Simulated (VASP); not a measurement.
Input of a VASP 6.6.1 run:

INCAR

```
SYSTEM = AlRu
ALGO = Normal ; EDIFF = 1E-6
ENCUT = 520 ; GGA = PS
ISIF = 2 ; ISMEAR = 0
LASPH = .TRUE. ; LCHARG = .FALSE.
LREAL = Auto ; LWAVE = .FALSE.
NBANDS = 82 ; NELM = 100
PREC = Accurate ; SIGMA = 0.1
```

KPOINTS

```
k-points
0
G
  12 8 2
  0 0 0
```

File POSCAR:

```
AlRu
1.0
    2.9764078238      0.0000000000      0.0000000000
    0.0000000000      4.2092763115      0.0000000000
    0.0000000000      0.0000000000     16.8371052461
Al Ru
8 8
Direct
    0.0000000000      0.0000000000      0.0000000000
    0.0000000000      0.5000000000      0.1250000000
    0.0000000000      0.0000000000      0.2500000000
    0.0000000000      0.5000000000      0.3750000000
    0.5000000000      0.5000000000      0.5000000000
    0.5000000000      0.5000000000      0.7500000000
    0.5000000000      0.0000000000      0.6250000000
    0.5000000000      0.0000000000      0.8750000000
    0.5000000000      0.5000000000      0.2500000000
    0.5000000000      0.0000000000      0.1250000000
    0.5000000000      1.0000000000      0.3750000000
    0.0000000000      0.0000000000      0.5000000000
    0.0000000000      0.5000000000      0.6250000000
    0.0000000000      0.0000000000      0.7500000000
    0.0000000000      0.5000000000      0.8750000000
    0.5000000000      0.5000000000      0.0000000000
```

Potentials or basis: VASP PAW PBE potentials, release 64 (Al, Ru_pv).

Launch:

```sh
$ cat potpaw_PBE.64/Al/POTCAR potpaw_PBE.64/Ru_pv/POTCAR > POTCAR
$ mpirun -np 1 vasp_std > vasp.out
```

**Question.** What does it give for the band gap on the k mesh?

**Answer.** Zero (bands 68 and 69 overlap by 1.92 eV).

**Question.** Estimate the largest force.

**Answer.** 1.567 eV/Å.

**Question.** What does it give for the pressure?

**Answer.** 2.0 GPa.

Forces in eV/Å, atoms in the order of the input:
```
Al   0.000  0.000  1.567
Al   0.000  0.000  0.540
Al   0.000  0.000 -0.540
Al   0.000  0.000 -1.567
Al   0.000  0.000  1.567
Al   0.000  0.000 -0.540
Al   0.000  0.000  0.540
Al   0.000  0.000 -1.567
Ru   0.000  0.000  0.245
Ru   0.000  0.000 -0.245
Ru   0.000  0.000  0.088
Ru   0.000  0.000 -0.088
Ru   0.000  0.000 -0.245
Ru   0.000  0.000  0.245
Ru   0.000  0.000  0.088
Ru   0.000  0.000 -0.088
```

Caveat: the PAW data sets were made with another functional, which shifts forces and pressure a little.

Run time: the PBEsol single point behind this (16 atoms in its input) needed 47 min of wall time on one MPI rank of Intel Xeon 8259CL. The host was shared with other jobs, which can slow a run.
